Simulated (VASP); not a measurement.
# Ti3O4 (I4/mmm) in VASP: single point with PBEsol

Aim: the single point of Ti3O4 with PBEsol.

All numbers are computed with VASP 6.6.1; they aren't measurements. Logs are shortened: lines on timing, memory, paths and dates and some standing lists are left out, and cuts for length are marked.

## 1. The cell of the first run

The structure is tetragonal, space group I4/mmm (No. 139). The conventional cell has a = 4.150 Å, b = 4.150 Å, c = 8.199 Å, α = 90.00°, β = 90.00°, γ = 90.00°. Ti (site symmetry -4m2) has 6 O at 2.05 to 2.08 Å within 2.7 Å. Ti (site symmetry 4/mmm) has 6 O at 2.07 to 2.10 Å within 2.7 Å. O (site symmetry mmm) has 4 Ti at 2.05 to 2.07 Å within 2.7 Å. Within 2.7 Å of O (site symmetry 4mm) lie 5 Ti at 2.08 to 2.10 Å.

## 2. Single point, PBEsol

POSCAR

```
Ti3O4
1.0
   -2.0749943910      2.0749943910      4.0996407196
    2.0749943910     -2.0749943910      4.0996407196
    2.0749943910      2.0749943910     -4.0996407196
Ti O
3 4
Direct
    0.2500000000      0.7500000000      0.5000000000
    0.5000000000      0.5000000000      0.0000000000
    0.7500000000      0.2500000000      0.5000000000
    0.0000000000      0.5000000000      0.5000000000
    0.2439728680      0.2439728680      0.0000000000
    0.5000000000      0.0000000000      0.5000000000
    0.7560271320      0.7560271320      0.0000000000
```

INCAR.step1

```
SYSTEM = Ti3O4
PREC = Accurate
ENCUT = 520
EDIFF = 1E-7
ISMEAR = 0
SIGMA = 0.1
LREAL = .FALSE.
LASPH = .TRUE.
NELM = 100
ALGO = Normal
ISIF = 2
LWAVE = .FALSE.
LCHARG = .TRUE.
LMAXMIX = 4
GGA = PS
NBANDS = 39
```

KPOINTS.step1

```
regular mesh
0
G
  12 12 12
  0 0 0
```

INCAR.step2

```
SYSTEM = Ti3O4
PREC = Accurate
ENCUT = 520
EDIFF = 1E-7
ISMEAR = -5
SIGMA = 0.1
LREAL = .FALSE.
LASPH = .TRUE.
NELM = 100
ALGO = Normal
ISIF = 2
LWAVE = .FALSE.
LCHARG = .FALSE.
LMAXMIX = 4
GGA = PS
LORBIT = 11
NEDOS = 2001
ICHARG = 11
```

KPOINTS.step2

```
regular mesh
0
G
  18 18 18
  0 0 0
```

Potentials or basis: VASP PAW PBE potentials, release 64 (Ti_sv, O).

Started as:

```sh
$ cat potpaw_PBE.64/Ti_sv/POTCAR potpaw_PBE.64/O/POTCAR > POTCAR
$ cp INCAR.step1 INCAR
$ cp KPOINTS.step1 KPOINTS
$ mpirun -np 1 vasp_std > vasp.out
$ cp INCAR.step2 INCAR
$ cp KPOINTS.step2 KPOINTS
$ mpirun -np 1 vasp_std > vasp.out
```

OUTCAR:

```text
SYSTEM = Ti3O4
   PREC = Accurate
   ENCUT = 520
   EDIFF = 1E-7
   ISMEAR = -5
   LREAL = .FALSE.
   LASPH = .TRUE.
   NELM = 100
   ISIF = 2
   GGA = PS
   LORBIT = 11
   ICHARG = 11

 ion  position               nearest neighbor table
   1  0.250  0.750  0.500-   4 2.05   6 2.05   5 2.08   7 2.08   7 2.08   5 2.08   2 2.92   2 2.92
                             2 2.92   2 2.92
   2  0.500  0.500  0.000-   4 2.07   6 2.07   6 2.07   4 2.07   5 2.10   7 2.10   1 2.92   1 2.92
                             3 2.92   3 2.92   1 2.92   3 2.92   1 2.92   3 2.92
   3  0.750  0.250  0.500-   4 2.05   6 2.05   5 2.08   7 2.08   7 2.08   5 2.08   2 2.92   2 2.92
                             2 2.92   2 2.92
   4  0.000  0.500  0.500-   1 2.05   3 2.05   2 2.07   2 2.07
   5  0.244  0.244  0.000-   3 2.08   1 2.08   1 2.08   3 2.08   2 2.10
   6  0.500  0.000  0.500-   1 2.05   3 2.05   2 2.07   2 2.07
   7  0.756  0.756  0.000-   1 2.08   3 2.08   3 2.08   1 2.08   2 2.10

  LATTYP: Found a body centered tetragonal cell.
 ALAT       =     4.1499887820
 C/A-ratio  =     1.9757358080

  Lattice vectors:

 A1 = (  -2.0749943910,   2.0749943910,   4.0996407196)
 A2 = (   2.0749943910,  -2.0749943910,   4.0996407196)
 A3 = (   2.0749943910,   2.0749943910,  -4.0996407196)

Analysis of symmetry for initial positions (statically):
=====================================================================
 Subroutine PRICEL returns:
 Original cell was already a primitive cell.

 Routine SETGRP: Setting up the symmetry group for a
 body centered tetragonal supercell.

 Subroutine GETGRP returns: Found 16 space group operations
 (whereof 16 operations were pure point group operations)
 out of a pool of 16 trial point group operations.

The static configuration has the point symmetry D_4h.

Analysis of symmetry for dynamics (positions and initial velocities):
=====================================================================
 Subroutine PRICEL returns:
 Original cell was already a primitive cell.

 Routine SETGRP: Setting up the symmetry group for a
 body centered tetragonal supercell.

 Subroutine GETGRP returns: Found 16 space group operations
 (whereof 16 operations were pure point group operations)
 out of a pool of 16 trial point group operations.

The dynamic configuration has the point symmetry D_4h.

 Subroutine INISYM returns: Found 16 space group operations
 (whereof 16 operations are pure point group operations),
 and found     1 'primitive' translations

----------------------------------------------------------------------------------------

                                     Primitive cell

  volume of cell :      70.6057

  direct lattice vectors                    reciprocal lattice vectors
    -2.074994391  2.074994391  4.099640720     0.000000000  0.240964507  0.121961907
     2.074994391 -2.074994391  4.099640720     0.240964507  0.000000000  0.121961907
     2.074994391  2.074994391 -4.099640720     0.240964507  0.240964507  0.000000000

  length of vectors
     5.041652256  5.041652256  5.041652256     0.270071473  0.270071473  0.340775274

  position of ions in fractional coordinates (direct lattice)
     0.250000000  0.750000000  0.500000000
     0.500000000  0.500000000  0.000000000
     0.750000000  0.250000000  0.500000000
     0.000000000  0.500000000  0.500000000
     0.243972868  0.243972868  0.000000000
     0.500000000  0.000000000  0.500000000
     0.756027132  0.756027132  0.000000000

  ion indices of the primitive-cell ions
   primitive index   ion index
                 1           1
                 2           2
                 3           3
                 4           4
                 5           5
                 6           6
                 7           7

----------------------------------------------------------------------------------------

 KPOINTS: regular mesh

Automatic generation of k-mesh.
 Grid dimensions read from file:
 generate k-points for:   18   18   18

 Generating k-lattice:

  Cartesian coordinates                     Fractional coordinates (reciprocal lattice)
     0.000000000  0.013386917  0.006775661     0.055555556  0.000000000 -0.000000000
     0.013386917  0.000000000  0.006775661     0.000000000  0.055555556 -0.000000000
     0.013386917  0.013386917  0.000000000     0.000000000  0.000000000  0.055555556

  Length of vectors
     0.015003971  0.015003971  0.018931960

  Shift w.r.t. Gamma in fractional coordinates (k-lattice)
     0.000000000  0.000000000  0.000000000

 TETIRR: Found   7414 inequivalent tetrahedra from    34992

 Subroutine IBZKPT returns following result:
 ===========================================

 Found    480 irreducible k-points:

 Following reciprocal coordinates:
            Coordinates               Weight
  0.000000  0.000000  0.000000      1.000000
  0.055556  0.000000  0.000000      8.000000
  0.111111  0.000000  0.000000      8.000000
  0.166667 -0.000000  0.000000      8.000000
  0.222222 -0.000000  0.000000      8.000000
  0.277778 -0.000000  0.000000      8.000000
[... 16 lines left out ...]
 -0.277778  0.055556 -0.000000     16.000000
 -0.222222  0.055556 -0.000000     16.000000
 [... further k-points ...]
   k-points           NKPTS =    480   k-points in BZ     NKDIM =    480   number of bands    NBANDS=     36
   number of dos      NEDOS =   2001   number of ions     NIONS =      7
   total plane-waves  NPLWV =  64000
   dimension x,y,z NGX =    40 NGY =   40 NGZ =   40
   dimension x,y,z NGXF=    80 NGYF=   80 NGZF=   80
   ions per type =               3   4
   NGX,Y,Z   is equivalent  to a cutoff of  13.19, 13.19, 13.19 a.u.
   NGXF,Y,Z  is equivalent  to a cutoff of  26.38, 26.38, 26.38 a.u.
 SYSTEM =  Ti3O4
   PREC   = accura    normal or accurate (medium, high low for compatibility)
   ISTART =      0    job   : 0-new  1-cont  2-samecut
   ICHARG =     11    charge: 1-file 2-atom 10-const
   ISPIN  =      1    spin polarized calculation?
   LNONCOLLINEAR =      F non collinear calculations
   LSORBIT =      F    spin-orbit coupling
   LASPH  =      T    aspherical Exc in radial PAW
   ENCUT  =  520.0 eV  38.22 Ry    6.18 a.u.   9.37  9.37  9.37*2*pi/ulx,y,z
   NELM   =    100;   NELMIN=  2; NELMDL=  0     # of ELM steps
   EDIFF  = 0.1E-06   stopping-criterion for ELM
   LREAL  =      F    real-space projection
   EDIFFG = 0.1E-05   stopping-criterion for IOM
   NSW    =      0    number of steps for IOM
   IBRION =     -1    ionic relax: 0-MD 1-quasi-New 2-CG
   NFREE  =      0    steps in history (QN), initial steepest desc. (CG)
   ISIF   =      2    stress and relaxation
   ISYM   =      2    0-nonsym 1-usesym 2-fastsym
   POTIM  = 0.5000    time-step for ionic-motion
   TEBEG  =    0.0;   TEEND  =   0.0 temperature during run
   PSTRESS=    0.0 pullay stress
   NELECT =      60.0000    total number of electrons
   NUPDOWN=      -1.0000    fix difference up-down
   EMIN   =  10.00;   EMAX   =-10.00  energy-range for DOS
   EFERMI =   0.00;   METHOD = LEGACY
   ISMEAR =    -5;   SIGMA  =   0.10  broadening in eV -4-tet -1-fermi 0-gaus
   EFERMI_NEDOS =   21; number of points for ismear=-14 and -15
   IALGO  =     38    algorithm
   IMIX   =      4    mixing-type and parameters
     AMIX     =   0.40;   BMIX     =  1.00
     AMIX_MAG =   1.60;   BMIX_MAG =  1.00
  volume/ion in A,a.u.               =      10.09        68.07
  Fermi-wavevector in a.u.,A,eV,Ry     =   1.550644  2.930292 32.715155  2.404496
  Thomas-Fermi vector in A             =   2.655277
   LORBIT       =     11    0 simple, 1 ext, 2 COOP (PROOUT), +10 PAW based schemes
   GGA     = PS    functional components
   LHFCALC =     F    Hartree Fock is set to
   AEXX    =    0.0000 exact exchange contribution
   IVDW    =     0    specifies the selected vdW correction
   LEPSILON=     F    determine dielectric tensor
   LRPA    =     F    only Hartree local field effects (RPA)
 non-spin polarized calculation
 Fermi weights with tetrahedron method with Bloechl corrections
  energy-cutoff  :      520.00
  volume of cell :       70.61
 maximum number of plane-waves:      1921
 NGX is ok and might be reduce to    40

 number of electron      60.0000006 magnetization

 Free energy of the ion-electron system (eV)
  ---------------------------------------------------
  ext. energy  EPLUGINS =         0.00000000
  ---------------------------------------------------
  free energy    TOTEN  =       -66.14124839 eV

  energy without entropy =      -66.14124839  energy(sigma->0) =      -66.14124839

 E-fermi :   9.4196     XC(G=0): -12.3854

 val. band max:        9.4419587727   @ k =  -0.4444  -0.4444   0.0556
 cond. band min:       9.4101001883   @ k =  -0.4444   0.4444   0.4444
 fundamental gap:     -0.0318585844
 Fermi energy:         9.4196039164

 k-point     1 :       0.0000    0.0000    0.0000
  band No.  band energies     occupation
      1     -48.6110      2.00000
      2     -48.5021      2.00000
      3     -48.3951      2.00000
      4     -25.1606      2.00000
      5     -25.1381      2.00000
      6     -25.1381      2.00000
[... 28 lines left out ...]
     35      10.0754      0.00000
     36      10.5131      0.00000

 k-point     2 :       0.0556    0.0000    0.0000
  band No.  band energies     occupation
      1     -48.6100      2.00000
      2     -48.5028      2.00000
      3     -48.3955      2.00000
      4     -25.1682      2.00000
      5     -25.1365      2.00000
      6     -25.1297      2.00000
[... 28 lines left out ...]
     35      10.1485      0.00000
     36      10.5384      0.00000

 k-point     3 :       0.1111    0.0000    0.0000
  band No.  band energies     occupation
      1     -48.6069      2.00000
      2     -48.5047      2.00000
      3     -48.3965      2.00000
      4     -25.1792      2.00000
      5     -25.1317      2.00000
      6     -25.1176      2.00000
[... 28 lines left out ...]
     35      10.2884      0.00000
     36      10.7422      0.00000

 k-point     4 :       0.1667   -0.0000    0.0000
  band No.  band energies     occupation
      1     -48.6019      2.00000
      2     -48.5078      2.00000
      3     -48.3982      2.00000
      4     -25.1873      2.00000
      5     -25.1240      2.00000
      6     -25.1145      2.00000
[... 28 lines left out ...]
     35      10.4126      0.00000
     36      11.0539      0.00000

 k-point     5 :       0.2222   -0.0000    0.0000
  band No.  band energies     occupation
      1     -48.5952      2.00000
      2     -48.5121      2.00000
      3     -48.4003      2.00000
      4     -25.1907      2.00000
      5     -25.1272      2.00000
      6     -25.1140      2.00000
[... 655 lines left out ...]
 k-point    22 :      -0.3333    0.0556   -0.0000
  band No.  band energies     occupation
      1     -48.5787      2.00000
      2     -48.5241      2.00000
      3     -48.4043      2.00000
      4     -25.2017      2.00000
      5     -25.1587      2.00000
      6     -25.0839      2.00000
[... 28 lines left out ...]
     35      10.7520      0.00000
     36      10.9754      0.00000

 k-point    23 :      -0.2778    0.0556   -0.0000
  band No.  band energies     occupation
      1     -48.5875      2.00000
      2     -48.5178      2.00000
      3     -48.4019      2.00000
      4     -25.2059      2.00000
      5     -25.1412      2.00000
      6     -25.0916      2.00000
[... 28 lines left out ...]
     35      10.6847      0.00000
     36      11.0392      0.00000

 k-point    24 :      -0.2222    0.0556   -0.0000
  band No.  band energies     occupation
      1     -48.5953      2.00000
      2     -48.5126      2.00000
      3     -48.3997      2.00000
      4     -25.2053      2.00000
      5     -25.1200      2.00000
      6     -25.1008      2.00000
[... 28 lines left out ...]
     35      10.5881      0.00000
     36      11.1115      0.00000

 [... further k-points ...]

------------------------ aborting loop because EDIFF is reached ----------------------------------------

  FORCE on cell =-STRESS in cart. coord.  units (eV):
  Direction    XX          YY          ZZ          XY          YZ          ZX
  --------------------------------------------------------------------------------------
  -------------------------------------------------------------------------------------
  Total       -3.2891793     -3.2891793     -3.6236547      0.0000000      0.0000000      0.0000000
  in kB      -74.6377412    -74.6377412    -82.2276258      0.0000000      0.0000000      0.0000000
  external PRESSURE =     -77.1677027 kB  Pullay stress =       0.0000000 kB

 VOLUME and BASIS-vectors are now :
 -----------------------------------------------------------------------------
  energy-cutoff  :      520.00
  volume of cell :       70.61
      direct lattice vectors                 reciprocal lattice vectors
    -2.074994391  2.074994391  4.099640720     0.000000000  0.240964507  0.121961907
     2.074994391 -2.074994391  4.099640720     0.240964507  0.000000000  0.121961907
     2.074994391  2.074994391 -4.099640720     0.240964507  0.240964507  0.000000000

 POSITION                                       TOTAL-FORCE (eV/Angst)
 -----------------------------------------------------------------------------------
      2.07499      0.00000      2.04982         0.000000      0.000000     -0.000000
      0.00000      0.00000      4.09964         0.000000      0.000000     -0.000000
      0.00000      2.07499      2.04982         0.000000      0.000000     -0.000000
      2.07499      0.00000      0.00000         0.000000      0.000000     -0.000000
      0.00000      0.00000      2.00040        -0.000000     -0.000000      0.088472
      0.00000      2.07499      0.00000         0.000000      0.000000     -0.000000
      0.00000      0.00000      6.19888        -0.000000     -0.000000     -0.088472
 -----------------------------------------------------------------------------------
    total drift:                                0.000000      0.000000     -0.000000

  FREE ENERGIE OF THE ION-ELECTRON SYSTEM (eV)
  ---------------------------------------------------
  free  energy   TOTEN  =       -66.1412483888 eV

  energy  without entropy=      -66.1412483888  energy(sigma->0) =      -66.14124839

 total charge

# of ion       s       p       d       tot
------------------------------------------
    1        2.168   6.195   1.971  10.333
    2        2.168   6.193   1.977  10.338
    3        2.168   6.195   1.971  10.333
    4        1.552   3.464   0.000   5.016
    5        1.553   3.491   0.000   5.043
    6        1.552   3.464   0.000   5.016
    7        1.553   3.491   0.000   5.043
--------------------------------------------------
tot         12.713  32.491   5.919  51.123
```

Run time: 36 min. Hardware: 1 thread of Intel Xeon Platinum 8259CL at 2.50GHz (Skylake/Cascade Lake), shared host; peak memory 0.94 GiB.

What came out:

- Valence electrons inside the program's atomic spheres: Ti 10.33, 10.34 (each value once); O 5.02, 5.04 (each value once)

Levels at points of the mesh, in eV from the Fermi level:
| k point | band 28 | band 29 | band 30 | band 31 | band 32 | band 33 |
| --- | --- | --- | --- | --- | --- | --- |
| (0.00, 0.00, 0.00) | -3.83 | -2.77 | -0.63 | -0.63 | 0.36 | 0.47 |
| (0.50, 0.00, 0.00) | -3.99 | -1.11 | 0.27 | 0.37 | 0.52 | 0.66 |
| (0.50, 0.50, 0.00) | -3.50 | 0.74 | 0.75 | 1.03 | 1.13 | 1.20 |
| (0.50, 0.50, 0.50) | -4.27 | -2.44 | -2.44 | -2.43 | -0.17 | 0.85 |

Caveat: the PAW data sets were made with another functional, which shifts forces and pressure a little; semilocal functionals often make such compounds metallic where correlation or magnetic order opens a gap, which also shifts bond lengths.
